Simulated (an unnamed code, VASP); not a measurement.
ReCl in VASP and in the unnamed code

```xyz
2
Lattice="0.0000 2.5296 2.5296 2.5296 0.0000 2.5296 2.5296 2.5296 0.0000" Properties=species:S:1:pos:R:3 pbc="T T T"
Re    0.0000    0.0000    0.0000
Cl    2.5296    2.5296    2.5296
```

Alike in both runs: functional PBE; k mesh 6 × 6 × 6; occupations gaussian, width 0.1 eV; collinear spin.

The unnamed code relaxed the structure, and its values are those at the end. VASP's run is a single point on that final structure, the one shown.

|  | VASP | unnamed code |
| --- | --- | --- |
| version | VASP 6.6.1 | unnamed code |
| potentials or method | VASP PAW PBE potentials, release 64 (Re, Cl) | scalar-relativistic, plane waves, PAW |
| plane-wave cutoff (eV) | 520 | 420 |
| valence electrons in the cell | 14 | 22 |

```tsv
	VASP	unnamed code	unnamed code less VASP
gap on the k mesh at the Fermi level (eV)	none	none	-
pressure (GPa)	1.2	0.0	-1.23
net moment per atom (μB)	0.84	0.84	-0.007
size of the moment on the site where the two differ most (μB)	1.57	1.24	-0.327
```

Site moments also hang on the region over which each program counts them. A gap of «none» marks a metal or a gap that the smearing closes. The functional is the same, so the differences come from potentials, cutoffs and numerics. VASP's potentials hold 14 valence electrons a cell and the unnamed code's 22, so a difference there can come from the potentials and not from the codes.

Neither program's run includes spin-orbit coupling.

Time and hardware:

|  | VASP | unnamed code |
| --- | --- | --- |
| wall time | not given | 7.7 s |
| run on | 1 core | 1 thread |
| processor | Intel Xeon 6975P-C (Granite Rapids) | Arm Neoverse V1 |
| launch command | `mpirun -np 1 vasp_std > vasp.out` | `dft run input.yaml --threads 1 --pin off --max-ram 2560MiB --backend cpu --events-out ev --progress --plain --runs-dir out` |

Each time is that of a single run on a shared host, so it is rough. The unnamed code's time covers its whole relaxation, of 4 steps. The unnamed code was a development build.
